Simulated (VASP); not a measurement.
# Sr4Er (Pm-3m) in VASP: notebook, part 2 of 2

VASP 6.6.1. Earlier steps stand in the parts before.

### 6 Relaxation of cell and atoms, PBE

This run uses another cell than the first one, of 52.41 Å³/atom.

Contents of INCAR:

```
SYSTEM = Sr4Er
PREC = Accurate
ENCUT = 500
EDIFF = 1E-7
ISMEAR = 0
SIGMA = 0.1
LREAL = .False.
LASPH = .True.
NELM = 200
ALGO = Normal
ISIF = 3
LWAVE = .False.
LCHARG = .False.
GGA = PE
IBRION = 2
NSW = 100
EDIFFG = -0.01
GGA_COMPAT = .False.
NELMIN = 4
LMAXMIX = 6
```

Contents of KPOINTS:

```
Automatic mesh
0
Gamma
  6 6 6
  0 0 0
```

Contents of POSCAR:

```
Sr4Er
1.0
    6.3991186827      0.0000000000      0.0000000000
    0.0000000000      6.3991186827      0.0000000000
    0.0000000000      0.0000000000      6.3991186827
Sr Er
4 1
Direct
    0.5000000000      0.5000000000      0.5000000000
    0.0000000000      0.5000000000      0.5000000000
    0.5000000000      0.0000000000      0.5000000000
    0.5000000000      0.5000000000      0.0000000000
    0.0000000000      0.0000000000      0.0000000000
```

Potentials or basis: VASP PAW PBE potentials, release 64 (Sr_sv, Er_3), 4f in core.

Run with:

```bash
cat potpaw_PBE.64/Sr_sv/POTCAR potpaw_PBE.64/Er_3/POTCAR > POTCAR
mpirun -np 1 vasp_std > vasp.out
```

OUTCAR:

```text
SYSTEM = Sr4Er
   PREC = Accurate
   ENCUT = 500
   EDIFF = 1E-7
   ISMEAR = 0
   LREAL = .False.
   LASPH = .True.
   NELM = 200
   ISIF = 3
   GGA = PE
   IBRION = 2
   NSW = 100
   EDIFFG = -0.01
   NELMIN = 4

 ion  position               nearest neighbor table
   1  0.500  0.500  0.500-   2 3.20   3 3.20   4 3.20   4 3.20   3 3.20   2 3.20
   2  0.000  0.500  0.500-   1 3.20   1 3.20   4 4.52   4 4.52   3 4.52   3 4.52   3 4.52   4 4.52
                             4 4.52   3 4.52
   3  0.500  0.000  0.500-   1 3.20   1 3.20   4 4.52   4 4.52   2 4.52   2 4.52   4 4.52   4 4.52
                             2 4.52   2 4.52
   4  0.500  0.500  0.000-   1 3.20   1 3.20   3 4.52   2 4.52   2 4.52   3 4.52   3 4.52   3 4.52
                             2 4.52   2 4.52
   5  0.000  0.000  0.000-

  LATTYP: Found a simple cubic cell.
 ALAT       =     6.3991186827

  Lattice vectors:

 A1 = (   6.3991186827,   0.0000000000,   0.0000000000)
 A2 = (   0.0000000000,   6.3991186827,   0.0000000000)
 A3 = (   0.0000000000,   0.0000000000,   6.3991186827)

Analysis of symmetry for initial positions (statically):
=====================================================================
 Subroutine PRICEL returns:
 Original cell was already a primitive cell.

 Routine SETGRP: Setting up the symmetry group for a
 simple cubic supercell.

 Subroutine GETGRP returns: Found 48 space group operations
 (whereof 48 operations were pure point group operations)
 out of a pool of 48 trial point group operations.

The static configuration has the point symmetry O_h .

Analysis of symmetry for dynamics (positions and initial velocities):
=====================================================================
 Subroutine PRICEL returns:
 Original cell was already a primitive cell.

 Routine SETGRP: Setting up the symmetry group for a
 simple cubic supercell.

 Subroutine GETGRP returns: Found 48 space group operations
 (whereof 48 operations were pure point group operations)
 out of a pool of 48 trial point group operations.

The dynamic configuration has the point symmetry O_h .

 Subroutine INISYM returns: Found 48 space group operations
 (whereof 48 operations are pure point group operations),
 and found     1 'primitive' translations

----------------------------------------------------------------------------------------

                                     Primitive cell

  volume of cell :     262.0357

  direct lattice vectors                    reciprocal lattice vectors
     6.399118683  0.000000000  0.000000000     0.156271519  0.000000000  0.000000000
     0.000000000  6.399118683  0.000000000     0.000000000  0.156271519  0.000000000
     0.000000000  0.000000000  6.399118683     0.000000000  0.000000000  0.156271519

[... 119 lines left out ...]
  volume of cell :      262.04
 maximum number of plane-waves:      6704
 NGX is ok and might be reduce to    48

--------------------------------------- Ionic step        1  -------------------------------------------

 number of electron      48.9999998 magnetization

 Free energy of the ion-electron system (eV)
  ---------------------------------------------------
  ext. energy  EPLUGINS =         0.00000000
  ---------------------------------------------------
  free energy    TOTEN  =        -6.28867292 eV

  energy without entropy =       -6.20513386  energy(sigma->0) =       -6.24690339

------------------------ aborting loop because EDIFF is reached ----------------------------------------

  FORCE on cell =-STRESS in cart. coord.  units (eV):
  Direction    XX          YY          ZZ          XY          YZ          ZX
  --------------------------------------------------------------------------------------
  -------------------------------------------------------------------------------------
  Total        0.0586124      0.0586124      0.0586124      0.0000000      0.0000000      0.0000000
  in kB        0.3583763      0.3583763      0.3583763      0.0000000      0.0000000      0.0000000
  external PRESSURE =       0.3583763 kB  Pullay stress =       0.0000000 kB

 VOLUME and BASIS-vectors are now :
 -----------------------------------------------------------------------------
  energy-cutoff  :      500.00
  volume of cell :      262.04
      direct lattice vectors                 reciprocal lattice vectors
     6.399118683  0.000000000  0.000000000     0.156271519  0.000000000  0.000000000
     0.000000000  6.399118683  0.000000000     0.000000000  0.156271519  0.000000000
     0.000000000  0.000000000  6.399118683     0.000000000  0.000000000  0.156271519

 POSITION                                       TOTAL-FORCE (eV/Angst)
 -----------------------------------------------------------------------------------
      3.19956      3.19956      3.19956         0.000000      0.000000      0.000000
      0.00000      3.19956      3.19956         0.000000      0.000000      0.000000
      3.19956      0.00000      3.19956         0.000000      0.000000      0.000000
      3.19956      3.19956      0.00000         0.000000      0.000000      0.000000
      0.00000      0.00000      0.00000         0.000000      0.000000      0.000000
 -----------------------------------------------------------------------------------
    total drift:                                0.000000     -0.000000     -0.000000

  FREE ENERGIE OF THE ION-ELECTRON SYSTEM (eV)
  ---------------------------------------------------
  free  energy   TOTEN  =        -6.2886729156 eV

  energy  without entropy=       -6.2051338592  energy(sigma->0) =       -6.24690339

--------------------------------------- Ionic step        2  -------------------------------------------

 number of electron      48.9999998 magnetization

 Free energy of the ion-electron system (eV)
  ---------------------------------------------------
  ext. energy  EPLUGINS =         0.00000000
  ---------------------------------------------------
  free energy    TOTEN  =        -6.28875670 eV

  energy without entropy =       -6.20516740  energy(sigma->0) =       -6.24696205

 E-fermi :   1.1510     XC(G=0):  -7.4903

 val. band max:        1.1440459899   @ k =   0.5000   0.3333   0.1667
 cond. band min:       1.1562607954   @ k =   0.5000   0.5000   0.1667
 fundamental gap:      0.0122148055
 Fermi energy:         1.1510193513

 k-point     1 :       0.0000    0.0000    0.0000
  band No.  band energies     occupation
      1     -35.1316      2.00000
      2     -35.0354      2.00000
      3     -35.0354      2.00000
      4     -34.8571      2.00000
      5     -25.5453      2.00000
      6     -25.5453      2.00000
[... 629 lines left out ...]
     28       2.4401      0.00000
     29       2.4401      0.00000

------------------------ aborting loop because EDIFF is reached ----------------------------------------

  FORCE on cell =-STRESS in cart. coord.  units (eV):
  Direction    XX          YY          ZZ          XY          YZ          ZX
  --------------------------------------------------------------------------------------
  -------------------------------------------------------------------------------------
  Total        0.0385752      0.0385752      0.0385752     -0.0000000      0.0000000      0.0000000
  in kB        0.2354625      0.2354625      0.2354625     -0.0000000      0.0000000      0.0000000
  external PRESSURE =       0.2354625 kB  Pullay stress =       0.0000000 kB

 VOLUME and BASIS-vectors are now :
 -----------------------------------------------------------------------------
  energy-cutoff  :      500.00
  volume of cell :      262.48
      direct lattice vectors                 reciprocal lattice vectors
     6.402737533 -0.000000000  0.000000000     0.156183194 -0.000000000 -0.000000000
     0.000000000  6.402737533 -0.000000000     0.000000000  0.156183194 -0.000000000
     0.000000000  0.000000000  6.402737533    -0.000000000  0.000000000  0.156183194

 POSITION                                       TOTAL-FORCE (eV/Angst)
 -----------------------------------------------------------------------------------
      3.20137      3.20137      3.20137         0.000000      0.000000      0.000000
      0.00000      3.20137      3.20137         0.000000      0.000000      0.000000
      3.20137      0.00000      3.20137         0.000000      0.000000      0.000000
      3.20137      3.20137     -0.00000        -0.000000     -0.000000      0.000000
      0.00000      0.00000      0.00000        -0.000000     -0.000000      0.000000
 -----------------------------------------------------------------------------------
    total drift:                                0.000000     -0.000000     -0.000000

  FREE ENERGIE OF THE ION-ELECTRON SYSTEM (eV)
  ---------------------------------------------------
  free  energy   TOTEN  =        -6.2887567015 eV

  energy  without entropy=       -6.2051673978  energy(sigma->0) =       -6.24696205

 reached required accuracy - stopping structural energy minimisation
```

Wall time 5.7 min (1 thread of AMD EPYC 7R13 (Zen 3), shared host); peak memory 0.38 GiB.

What came out:

```
Free energy                           : -6.2888 eV
Relaxed volume                        : 52.50 Å³/atom
Relaxed cell                          : a = 6.403 Å, b = 6.403 Å, c = 6.403 Å, α = 90.00°, β = 90.00°, γ = 90.00°
Space group after relaxing (to 0.1 Å) : Pm-3m (No. 221)
Energy gained by relaxing             : 0.0 meV/atom
Ionic steps                           : 2
Pressure after relaxing               : 0.0 GPa
Band gap on the k mesh                : zero (an odd number of electrons rules out a gap without spin polarisation)
```

Final structure:
```yaml
crystal:
  lattice:
    - [6.40274, 0.00000, 0.00000]
    - [0.00000, 6.40274, 0.00000]
    - [0.00000, 0.00000, 6.40274]
  atoms:
    - { symbol: Sr, position: [0.50000, 0.50000, 0.50000] }
    - { symbol: Sr, position: [0.00000, 0.50000, 0.50000] }
    - { symbol: Sr, position: [0.50000, 0.00000, 0.50000] }
    - { symbol: Sr, position: [0.50000, 0.50000, 0.00000] }
    - { symbol: Er, position: [0.00000, 0.00000, 0.00000] }
```

Levels at points of the mesh, in eV from the Fermi level:
| k point | band 21 | band 22 | band 23 | band 24 | band 25 | band 26 | band 27 | band 28 | band 29 |
| --- | --- | --- | --- | --- | --- | --- | --- | --- | --- |
| (0.00, 0.00, 0.00) | -0.60 | -0.34 | -0.34 | -0.32 | -0.32 | -0.32 | 0.86 | 0.86 | 0.99 |
| (0.50, 0.00, 0.00) | -2.21 | -0.04 | 0.03 | 0.03 | 0.27 | 0.48 | 0.48 | 0.54 | 0.58 |
| (0.50, 0.50, 0.00) | -1.39 | -0.95 | -0.95 | 0.03 | 0.03 | 0.79 | 0.90 | 1.08 | 1.09 |
| (0.50, 0.50, 0.50) | -0.75 | -0.75 | -0.75 | -0.10 | -0.10 | -0.10 | 0.15 | 1.29 | 1.29 |

Caveat: spin-orbit coupling is left out, which moves the levels of the heavy elements; the 4f electrons are frozen in the core, so they carry no moment and show no levels.

### 7 Summary

| task | cell | k mesh | gap on the mesh (eV) | pressure (GPa) | relaxed volume (Å³/atom) |
| --- | --- | --- | --- | --- | --- |
| relaxation of cell and atoms | relaxed from a = 4.543 Å, 5 atoms | 4 × 4 × 4 | none | 0.0 | 51.63 |
| single point | a = 6.399 Å, 5 atoms | 4 × 4 × 4 | none | 0.1 | - |
| single point | a = 6.399 Å, 5 atoms | 6 × 6 × 6 | none | 0.0 | - |
| relaxation of cell and atoms | relaxed from a = 6.399 Å, 5 atoms | 6 × 6 × 6 | none | 0.0 | 52.50 |

Alike in all rows: level PBE; potentials or basis VASP PAW PBE potentials, release 64 (Sr_sv, Er_3), 4f in core; no spin polarisation; cutoff (eV) 500; smearing gaussian 0.1 eV.

Caveats: spin-orbit coupling is left out, which moves the levels of the heavy elements; the 4f electrons are frozen in the core, so they carry no moment and show no levels; the volume moved by over 15 % at a fixed basis, so the end points are rough (at least some runs).

Absolute energies hang on the potentials; compare differences alone.

The gap in the log of VASP goes by the Fermi energy; the results here count the filled bands.